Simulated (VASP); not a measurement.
A run of VASP 6.6.1 is set up as follows.

File INCAR:

```
SYSTEM = C
PREC = Accurate
ENCUT = 520
EDIFF = 1E-7
ISMEAR = -1
SIGMA = 0.025
LREAL = .False.
LASPH = .True.
NELM = 100
ALGO = Normal
ISIF = 2
LWAVE = .False.
LCHARG = .True.
LDIPOL = .True.
IDIPOL = 3
DIPOL = 0.5 0.5 0.500
GGA = PE
LELF = .True.
LVHAR = .True.
LVACPOTAV = .True.
NBANDS = 26
```

KPOINTS

```
regular mesh
0
Gamma
  15 15 1
  0 0 0
```

Contents of POSCAR:

```
C
1.0
    2.4665086558      0.0000000000      0.0000000000
   -1.2332543279      2.1360591546      0.0000000000
    0.0000000000      0.0000000000     58.6655500286
C
8
Direct
    0.0000000000      0.0000000000      0.1278433424
    0.6666666667      0.3333333333      0.1278461324
    0.0000000000      0.0000000000      0.4625115000
    0.3333333333      0.6666666667      0.4625087099
    0.0000000000      0.0000000000      0.5374885000
    0.6666666667      0.3333333333      0.5374912901
    0.0000000000      0.0000000000      0.8721566576
    0.3333333333      0.6666666667      0.8721538676
```

Potentials or basis: VASP PAW PBE potentials, release 64 (C).

The run is started by

```sh
$ cat potpaw_PBE.64/C/POTCAR > POTCAR
$ mpirun -np 1 vasp_std > vasp.out
```

Task: What does it give for the band gap on the k mesh?

Result: Zero (filled and empty bands touch).

Forces in eV/Å, atoms in the order of the input:
```
C    0.000  0.000  0.003
C    0.000  0.000 -0.003
C    0.000  0.000 -0.001
C    0.000  0.000  0.002
C    0.000  0.000  0.001
C    0.000  0.000 -0.002
C    0.000  0.000 -0.003
C    0.000  0.000  0.003
```

The PBE single point behind this (8 atoms in its input) took 7.7 min on one MPI rank of Intel Xeon Platinum 8259CL (Skylake/Cascade Lake). The host was shared with other jobs, which can slow a run.
